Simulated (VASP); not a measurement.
# AlAs (F-43m) in VASP: notebook

The runs below take AlAs through single point, with BLYP, PBE+D3(BJ).

Everything below comes from runs of VASP 6.6.1. Logs are shortened: lines on timing, memory, paths and dates and some standing lists are left out, and cuts for length are marked.

## Step 1: The cell of the first run

Symmetry: F-43m, No. 216, cubic system. Conventional cell: a = 5.545 Å, b = 5.545 Å, c = 5.545 Å, α = 90.00°, β = 90.00°, γ = 90.00°. As (site symmetry -43m) has 4 Al at 2.40 Å within 3.2 Å. Within 3.2 Å of Al (site symmetry -43m) lie 4 As at 2.40 Å.

## Step 2: Single point, BLYP

INCAR reads:

```
PREC = Accurate ; ENCUT = 500
EDIFF = 1E-6 ; ISMEAR = -1
SIGMA = 0.05 ; LREAL = False
LASPH = True ; NELM = 120
ALGO = Normal ; ISIF = 2
LWAVE = False ; LCHARG = False
GGA = B5 ; ALDAX = 1.0
AGGAX = 1.0 ; AGGAC = 1.0
ALDAC = 0.0 ; NBANDS = 11
GGA_COMPAT = False
```

KPOINTS reads:

```
regular mesh
0
Gamma
  8 8 8
```

POSCAR reads:

```
AlAs
1.0
    0.0000000000      2.7726205221      2.7726205221
    2.7726205221      0.0000000000      2.7726205221
    2.7726205221      2.7726205221      0.0000000000
As Al
1 1
Direct
    0.7500000000      0.7500000000      0.7500000000
    0.0000000000      0.0000000000      0.0000000000
```

Potentials or basis: VASP PAW PBE potentials, release 64 (As, Al).

On the command line:

```console
> cat potpaw_PBE.64/As/POTCAR potpaw_PBE.64/Al/POTCAR > POTCAR
> mpirun -np 1 vasp_std > vasp.out
```

OUTCAR:

```text
PREC = Accurate
   ENCUT = 500
   EDIFF = 1E-6
   ISMEAR = -1
   LREAL = False
   LASPH = True
   NELM = 120
   ISIF = 2
   GGA = B5

 ion  position               nearest neighbor table
   1  0.750  0.750  0.750-   2 2.40   2 2.40   2 2.40   2 2.40
   2  0.000  0.000  0.000-   1 2.40   1 2.40   1 2.40   1 2.40

  LATTYP: Found a face centered cubic cell.
 ALAT       =     5.5452410442

  Lattice vectors:

 A1 = (   0.0000000000,   2.7726205221,   2.7726205221)
 A2 = (   2.7726205221,   0.0000000000,   2.7726205221)
 A3 = (   2.7726205221,   2.7726205221,   0.0000000000)

Analysis of symmetry for initial positions (statically):
=====================================================================
 Subroutine PRICEL returns:
 Original cell was already a primitive cell.

 Routine SETGRP: Setting up the symmetry group for a
 face centered cubic supercell.

 Subroutine GETGRP returns: Found 24 space group operations
 (whereof 24 operations were pure point group operations)
 out of a pool of 48 trial point group operations.

The static configuration has the point symmetry T_d .

Analysis of symmetry for dynamics (positions and initial velocities):
=====================================================================
 Subroutine PRICEL returns:
 Original cell was already a primitive cell.

 Routine SETGRP: Setting up the symmetry group for a
 face centered cubic supercell.

 Subroutine GETGRP returns: Found 24 space group operations
 (whereof 24 operations were pure point group operations)
 out of a pool of 48 trial point group operations.

The dynamic configuration has the point symmetry T_d .

 Subroutine INISYM returns: Found 24 space group operations
 (whereof 24 operations are pure point group operations),
 and found     1 'primitive' translations

----------------------------------------------------------------------------------------

                                     Primitive cell

  volume of cell :      42.6286

  direct lattice vectors                    reciprocal lattice vectors
     0.000000000  2.772620522  2.772620522    -0.180334812  0.180334812  0.180334812
     2.772620522  0.000000000  2.772620522     0.180334812 -0.180334812  0.180334812
     2.772620522  2.772620522  0.000000000     0.180334812  0.180334812 -0.180334812

  length of vectors
     3.921077546  3.921077546  3.921077546     0.312349056  0.312349056  0.312349056

  position of ions in fractional coordinates (direct lattice)
     0.750000000  0.750000000  0.750000000
     0.000000000  0.000000000  0.000000000

  ion indices of the primitive-cell ions
   primitive index   ion index
                 1           1
                 2           2

----------------------------------------------------------------------------------------

 KPOINTS: regular mesh

Automatic generation of k-mesh.
 Grid dimensions read from file:
 generate k-points for:    8    8    8

 Generating k-lattice:

  Cartesian coordinates                     Fractional coordinates (reciprocal lattice)
    -0.022541851  0.022541851  0.022541851     0.125000000  0.000000000  0.000000000
     0.022541851 -0.022541851  0.022541851     0.000000000  0.125000000  0.000000000
     0.022541851  0.022541851 -0.022541851     0.000000000  0.000000000  0.125000000

  Length of vectors
     0.039043632  0.039043632  0.039043632

  Shift w.r.t. Gamma in fractional coordinates (k-lattice)
     0.000000000  0.000000000  0.000000000

 Subroutine IBZKPT returns following result:
 ===========================================

 Found     29 irreducible k-points:

 Following reciprocal coordinates:
            Coordinates               Weight
  0.000000  0.000000  0.000000      1.000000
  0.125000  0.000000  0.000000      8.000000
  0.250000  0.000000  0.000000      8.000000
  0.375000  0.000000  0.000000      8.000000
  0.500000  0.000000  0.000000      4.000000
  0.125000  0.125000  0.000000      6.000000
[... 16 lines left out ...]
  0.500000  0.250000  0.125000     48.000000
 -0.375000  0.250000  0.125000     24.000000
 [... further k-points ...]
   k-points           NKPTS =     29   k-points in BZ     NKDIM =     29   number of bands    NBANDS=     11
   number of dos      NEDOS =    301   number of ions     NIONS =      2
   total plane-waves  NPLWV =  27000
   dimension x,y,z NGX =    30 NGY =   30 NGZ =   30
   dimension x,y,z NGXF=    60 NGYF=   60 NGZF=   60
   ions per type =               1   1
   NGX,Y,Z   is equivalent  to a cutoff of  12.72, 12.72, 12.72 a.u.
   NGXF,Y,Z  is equivalent  to a cutoff of  25.44, 25.44, 25.44 a.u.
 SYSTEM =  unknown system
   PREC   = accura    normal or accurate (medium, high low for compatibility)
   ISTART =      0    job   : 0-new  1-cont  2-samecut
   ICHARG =      2    charge: 1-file 2-atom 10-const
   ISPIN  =      1    spin polarized calculation?
   LNONCOLLINEAR =      F non collinear calculations
   LSORBIT =      F    spin-orbit coupling
   LASPH  =      T    aspherical Exc in radial PAW
   ENCUT  =  500.0 eV  36.75 Ry    6.06 a.u.   7.15  7.15  7.15*2*pi/ulx,y,z
   NELM   =    120;   NELMIN=  2; NELMDL= -5     # of ELM steps
   EDIFF  = 0.1E-05   stopping-criterion for ELM
   LREAL  =      F    real-space projection
   EDIFFG = 0.1E-04   stopping-criterion for IOM
   NSW    =      0    number of steps for IOM
   IBRION =     -1    ionic relax: 0-MD 1-quasi-New 2-CG
   NFREE  =      0    steps in history (QN), initial steepest desc. (CG)
   ISIF   =      2    stress and relaxation
   ISYM   =      2    0-nonsym 1-usesym 2-fastsym
   POTIM  = 0.5000    time-step for ionic-motion
   TEBEG  =    0.0;   TEEND  =   0.0 temperature during run
   PSTRESS=    0.0 pullay stress
   NELECT =       8.0000    total number of electrons
   NUPDOWN=      -1.0000    fix difference up-down
   EMIN   =  10.00;   EMAX   =-10.00  energy-range for DOS
   EFERMI =   0.00;   METHOD = LEGACY
   ISMEAR =    -1;   SIGMA  =   0.05  broadening in eV -4-tet -1-fermi 0-gaus
   EFERMI_NEDOS =   21; number of points for ismear=-14 and -15
   IALGO  =     38    algorithm
   IMIX   =      4    mixing-type and parameters
     AMIX     =   0.40;   BMIX     =  1.00
     AMIX_MAG =   1.60;   BMIX_MAG =  1.00
  volume/ion in A,a.u.               =      21.31       143.84
  Fermi-wavevector in a.u.,A,eV,Ry     =   0.937284  1.771209 11.952728  0.878501
  Thomas-Fermi vector in A             =   2.064379
   LORBIT       =      0    0 simple, 1 ext, 2 COOP (PROOUT), +10 PAW based schemes
   GGA     = B5    functional components
   LHFCALC =     F    Hartree Fock is set to
   AEXX    =    0.0000 exact exchange contribution
   IVDW    =     0    specifies the selected vdW correction
   LEPSILON=     F    determine dielectric tensor
   LRPA    =     F    only Hartree local field effects (RPA)
 non-spin polarized calculation
  energy-cutoff  :      500.00
  volume of cell :       42.63
 maximum number of plane-waves:      1106
 NGX is ok and might be reduce to    30
   NGX = 15   NGY = 15   NGZ = 15

 number of electron       8.0000000 magnetization

 Free energy of the ion-electron system (eV)
  ---------------------------------------------------
  ext. energy  EPLUGINS =         0.00000000
  ---------------------------------------------------
  free energy    TOTEN  =        -7.96434097 eV

  energy without entropy =       -7.96434097  energy(sigma->0) =       -7.96434097

 E-fermi :   5.6486     XC(G=0):  -8.6557

 val. band max:        4.8480657524   @ k =   0.0000   0.0000   0.0000
 cond. band min:       6.4340518797   @ k =   0.5000   0.5000   0.0000
 fundamental gap:      1.5859861273
 Fermi energy:         5.6485543370

 k-point     1 :       0.0000    0.0000    0.0000
  band No.  band energies     occupation
      1      -7.3463      2.00000
      2       4.8481      2.00000
      3       4.8481      2.00000
      4       4.8481      2.00000
      5       7.4845      0.00000
      6       9.3372      0.00000
      7       9.3372      0.00000
      8       9.3372      0.00000
      9      14.1282      0.00000
     10      14.1282      0.00000
     11      14.2700      0.00000

 k-point     2 :       0.1250    0.0000    0.0000
  band No.  band energies     occupation
      1      -7.1834      2.00000
      2       3.4409      2.00000
      3       4.6807      2.00000
      4       4.6807      2.00000
      5       8.1067      0.00000
      6       9.6317      0.00000
      7       9.6317      0.00000
      8       9.8552      0.00000
      9      13.5193      0.00000
     10      13.5193      0.00000
     11      14.9809      0.00000

 k-point     3 :       0.2500    0.0000    0.0000
  band No.  band energies     occupation
      1      -6.7293      2.00000
      2       1.4011      2.00000
      3       4.3502      2.00000
      4       4.3502      2.00000
      5       7.8185      0.00000
      6       9.9791      0.00000
      7       9.9791      0.00000
      8      11.7927      0.00000
      9      13.4288      0.00000
     10      13.4288      0.00000
     11      14.7320      0.00000

 k-point     4 :       0.3750    0.0000    0.0000
  band No.  band energies     occupation
      1      -6.1358      2.00000
      2      -0.2359      2.00000
      3       4.0862      2.00000
      4       4.0862      2.00000
      5       7.4508      0.00000
      6       9.8431      0.00000
      7       9.8431      0.00000
      8      13.0431      0.00000
      9      14.7991      0.00000
     10      14.7991      0.00000
     11      15.1810      0.00000
[... 239 lines left out ...]
 k-point    22 :       0.3750    0.2500    0.1250
  band No.  band energies     occupation
      1      -6.3477      2.00000
      2       1.0262      2.00000
      3       2.8153      2.00000
      4       3.8365      2.00000
      5       8.6556      0.00000
      6       9.5024      0.00000
      7      10.3815      0.00000
      8      11.6972      0.00000
      9      13.4229      0.00000
     10      15.7491      0.00000
     11      17.4971      0.00000

 k-point    23 :       0.5000    0.2500    0.1250
  band No.  band energies     occupation
      1      -5.8105      2.00000
      2      -0.0595      2.00000
      3       2.2157      2.00000
      4       3.4353      2.00000
      5       8.7754      0.00000
      6       9.5885      0.00000
      7      10.9456      0.00000
      8      12.0379      0.00000
      9      14.6512      0.00000
     10      15.8705      0.00000
     11      17.5878      0.00000

 k-point    24 :      -0.3750    0.2500    0.1250
  band No.  band energies     occupation
      1      -5.5288      2.00000
      2      -0.5811      2.00000
      3       2.0656      2.00000
      4       3.2419      2.00000
      5       8.7747      0.00000
      6       9.3398      0.00000
      7      11.8642      0.00000
      8      12.8799      0.00000
      9      13.5991      0.00000
     10      16.3296      0.00000
     11      17.7190      0.00000

 [... further k-points ...]
[... 5 lines left out ...]
  --------------------------------------------------------------------------------------
  -------------------------------------------------------------------------------------
  Total        2.9702473      2.9702473      2.9702473     -0.0000000      0.0000000      0.0000000
  in kB      111.6353897    111.6353897    111.6353897     -0.0000000      0.0000000      0.0000000
  external PRESSURE =     111.6353897 kB  Pullay stress =       0.0000000 kB

 VOLUME and BASIS-vectors are now :
 -----------------------------------------------------------------------------
  energy-cutoff  :      500.00
  volume of cell :       42.63
      direct lattice vectors                 reciprocal lattice vectors
     0.000000000  2.772620522  2.772620522    -0.180334812  0.180334812  0.180334812
     2.772620522  0.000000000  2.772620522     0.180334812 -0.180334812  0.180334812
     2.772620522  2.772620522  0.000000000     0.180334812  0.180334812 -0.180334812

 POSITION                                       TOTAL-FORCE (eV/Angst)
 -----------------------------------------------------------------------------------
      4.15893      4.15893      4.15893        -0.000000     -0.000000     -0.000000
      0.00000      0.00000      0.00000         0.000000      0.000000      0.000000
 -----------------------------------------------------------------------------------
    total drift:                               -0.000000     -0.000000     -0.000000

  FREE ENERGIE OF THE ION-ELECTRON SYSTEM (eV)
  ---------------------------------------------------
  free  energy   TOTEN  =        -7.9643409746 eV

  energy  without entropy=       -7.9643409716  energy(sigma->0) =       -7.96434097
```

Run time: 18 s. Hardware: 1 thread of Intel Xeon Platinum 8488C (Sapphire Rapids), shared host; peak memory 0.17 GiB.

What came out:

| Quantity | Value |
| --- | --- |
| Free energy | -7.9643 eV |
| Pressure | 11.2 GPa |
| Band gap on the k mesh | 1.59 eV, indirect (least direct gap 2.64 eV) |

Caveat: the PAW data sets were made with another functional, which shifts forces and pressure a little. As with any semilocal functional, this BLYP gap is likely too small.

## Step 3: Single point, BLYP

This run uses another cell than the first one, of 21.77 Å³/atom, 1.021 times its volume.

INCAR reads:

```
AGGAC    = 1.0          
AGGAX    = 1.0          
ALDAC    = 0.0          
ALDAX    = 1.0          
ALGO     = Normal         # electronic algorithm
EDIFF    = 1E-6           # SCF threshold, eV
ENCUT    = 500            # plane-wave cutoff, eV
GGA      = B5             # functional
GGA_COMPAT= F            
ISIF     = 2              # what is computed and relaxed
ISMEAR   = -1             # smearing method
LASPH    = T              # aspherical terms in the spheres
LCHARG   = F              # write CHGCAR
LREAL    = F              # projectors in reciprocal space
LWAVE    = F              # write WAVECAR
NBANDS   = 11             # bands
NELM     = 120            # most SCF steps
PREC     = Accurate       # precision mode
SIGMA    = 0.05           # smearing width, eV
```

KPOINTS reads:

```
k-points
0
Gamma
  8 8 8
```

POSCAR reads:

```
AlAs
1.0
    0.0000000000      2.7921466621      2.7921466621
    2.7921466621      0.0000000000      2.7921466621
    2.7921466621      2.7921466621      0.0000000000
As Al
1 1
Direct
    0.7500000000      0.7500000000      0.7500000000
    0.0000000000      0.0000000000      0.0000000000
```

Potentials or basis: VASP PAW PBE potentials, release 64 (As, Al).

On the command line:

```console
> cat potpaw_PBE.64/As/POTCAR potpaw_PBE.64/Al/POTCAR > POTCAR
> mpirun -np 1 vasp_std > vasp.out
```

OUTCAR:

```text
EDIFF = 1E-6
   ENCUT = 500
   GGA = B5
   ISIF = 2
   ISMEAR = -1
   LASPH = T
   LREAL = F
   NELM = 120
   PREC = Accurate

 ion  position               nearest neighbor table
   1  0.750  0.750  0.750-   2 2.42   2 2.42   2 2.42   2 2.42
   2  0.000  0.000  0.000-   1 2.42   1 2.42   1 2.42   1 2.42

  LATTYP: Found a face centered cubic cell.
 ALAT       =     5.5842933242

  Lattice vectors:

 A1 = (   0.0000000000,   2.7921466621,   2.7921466621)
[... 512 lines left out ...]
      5       8.5375      0.00000
      6       9.1220      0.00000
      7      11.5873      0.00000
      8      12.6040      0.00000
      9      13.3176      0.00000
     10      16.0472      0.00000
     11      17.3906      0.00000

 [... further k-points ...]
[... 5 lines left out ...]
  --------------------------------------------------------------------------------------
  -------------------------------------------------------------------------------------
  Total        2.4557709      2.4557709      2.4557709      0.0000000      0.0000000     -0.0000000
  in kB       90.3761346     90.3761346     90.3761346      0.0000000      0.0000000     -0.0000000
  external PRESSURE =      90.3761346 kB  Pullay stress =       0.0000000 kB

 VOLUME and BASIS-vectors are now :
 -----------------------------------------------------------------------------
  energy-cutoff  :      500.00
  volume of cell :       43.54
      direct lattice vectors                 reciprocal lattice vectors
     0.000000000  2.792146662  2.792146662    -0.179073688  0.179073688  0.179073688
     2.792146662  0.000000000  2.792146662     0.179073688 -0.179073688  0.179073688
     2.792146662  2.792146662  0.000000000     0.179073688  0.179073688 -0.179073688

 POSITION                                       TOTAL-FORCE (eV/Angst)
 -----------------------------------------------------------------------------------
      4.18822      4.18822      4.18822        -0.000000     -0.000000     -0.000000
      0.00000      0.00000      0.00000         0.000000      0.000000      0.000000
 -----------------------------------------------------------------------------------
    total drift:                               -0.000000     -0.000000     -0.000000

  FREE ENERGIE OF THE ION-ELECTRON SYSTEM (eV)
  ---------------------------------------------------
  free  energy   TOTEN  =        -8.0214481891 eV

  energy  without entropy=       -8.0214481869  energy(sigma->0) =       -8.02144819
```

OSZICAR:

```text
N       E                     dE             d eps       ncg     rms          rms(c)
DAV:   1     0.163286212040E+02    0.16329E+02   -0.29279E+03   638   0.522E+02
DAV:   2    -0.728855807592E+01   -0.23617E+02   -0.22779E+02   822   0.878E+01
DAV:   3    -0.831274649841E+01   -0.10242E+01   -0.10217E+01   797   0.184E+01
DAV:   4    -0.832222723637E+01   -0.94807E-02   -0.94798E-02   722   0.214E+00
DAV:   5    -0.832243770513E+01   -0.21047E-03   -0.21046E-03   790   0.308E-01    0.335E+00
DAV:   6    -0.806124494524E+01    0.26119E+00   -0.49553E-01   680   0.267E+00    0.194E+00
DAV:   7    -0.802013670775E+01    0.41108E-01   -0.24306E-01   736   0.202E+00    0.776E-01
DAV:   8    -0.802126961344E+01   -0.11329E-02   -0.17019E-02   707   0.687E-01    0.100E-01
DAV:   9    -0.802136062017E+01   -0.91007E-04   -0.54679E-04   758   0.141E-01    0.578E-02
DAV:  10    -0.802144475793E+01   -0.84138E-04   -0.10554E-04   686   0.639E-02    0.972E-03
DAV:  11    -0.802144813615E+01   -0.33782E-05   -0.13404E-05   757   0.188E-02    0.558E-03
DAV:  12    -0.802144818909E+01   -0.52937E-07   -0.11641E-06   661   0.574E-03
   1 F= -.80214482E+01 E0= -.80214482E+01  d E =-.215735E-08
```

stdout:

```text
POSCAR found type information on POSCAR AsAl
 POSCAR found :  2 types and       2 ions
 scaLAPACK will be used
 -----------------------------------------------------------------------------
|                                                                             |
|                                                                             |
|     You enforced a specific xc type in the INCAR file but a different       |
|     I HOPE YOU KNOW WHAT YOU ARE DOING!                                     |
|                                                                             |
 -----------------------------------------------------------------------------

 LDA part: xc-table for (Slater(with rela. corr.)+VWN5), standard interpolation
 POSCAR, INCAR and KPOINTS ok, starting setup
 FFT: planning ... GRIDC
 FFT: planning ... GRID_SOFT
 FFT: planning ... GRID
 WAVECAR not read
 entering main loop
```

Run time: 18 s. Hardware: 1 thread of Intel Xeon Platinum 8488C (Sapphire Rapids), shared host; peak memory 0.17 GiB.

Results:

- Free energy: -8.0214 eV
- Pressure: 9.0 GPa
- Band gap on the k mesh: 1.62 eV, indirect (least direct gap 2.46 eV)

Levels at points of the mesh, in eV from the valence-band top:
```csv
k point,band 2,band 3,band 4,band 5,band 6,band 7
"(0.00, 0.00, 0.00)",0.00,0.00,0.00,2.46,4.45,4.45
"(0.50, 0.00, 0.00)",-5.67,-0.84,-0.84,2.38,4.85,4.85
"(0.50, 0.50, 0.00)",-5.53,-2.22,-2.22,1.62,2.44,10.72
```

Caveat: the PAW data sets were made with another functional, which shifts forces and pressure a little.

(Part 1 of 2 ends here.)
